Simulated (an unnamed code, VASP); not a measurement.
## Sb3P5: VASP beside the unnamed code

```
CELL_PARAMETERS angstrom
0.00000 5.26228 5.26228
5.26228 0.00000 5.26228
5.26228 5.26228 0.00000
ATOMIC_POSITIONS crystal
Sb 0.50000 0.50000 0.50000
Sb 0.25000 0.25000 0.25000
Sb 0.00000 0.00000 0.00000
P 0.75000 0.75000 0.75000
P 0.86438 0.40685 0.86438
P 0.86438 0.86438 0.86438
P 0.40685 0.86438 0.86438
P 0.86438 0.86438 0.40685
```

Alike in both runs: task relaxation of cell and atoms; functional PBE; k mesh 6 × 6 × 6; occupations gaussian, width 0.1 eV; no spin polarisation.

|  | VASP | unnamed code |
| --- | --- | --- |
| version | VASP 6.6.1 | unnamed code |
| potentials or method | VASP PAW PBE potentials, release 64 (Sb, P) | scalar-relativistic, plane waves, PAW |
| plane-wave cutoff (eV) | 600 | 420 |
| valence electrons in the cell | 40 | 70 |

```tsv
	VASP	unnamed code	unnamed code less VASP
gap on the k mesh at the Fermi level, each at its own relaxed structure (eV)	none	none	-
relaxed volume (Å³/atom)	36.49	36.46	-0.030
relaxed length of the cell vector where the two differ most in proportion (Å)	7.446	7.444	-0.0020
```

A gap of «none» marks a metal or a gap that the smearing closes. VASP's potentials hold 40 valence electrons a cell and the unnamed code's 70, so a difference there can come from the potentials and not from the codes.

Spin-orbit coupling is off throughout.

Time and hardware:

- unnamed code: 59 s of wall time on 1 thread of an Intel Xeon Platinum 8259CL (Skylake/Cascade Lake), started by `dft run input.yaml --threads 1 --pin off --max-ram 2560MiB --backend cpu --events-out ev --progress --plain --runs-dir out`.

Each time is that of a single run on a host shared with other jobs, which can slow it. The unnamed code's time covers its whole relaxation, of 3 steps. The unnamed code was a development build. These times show the scale of the cost.
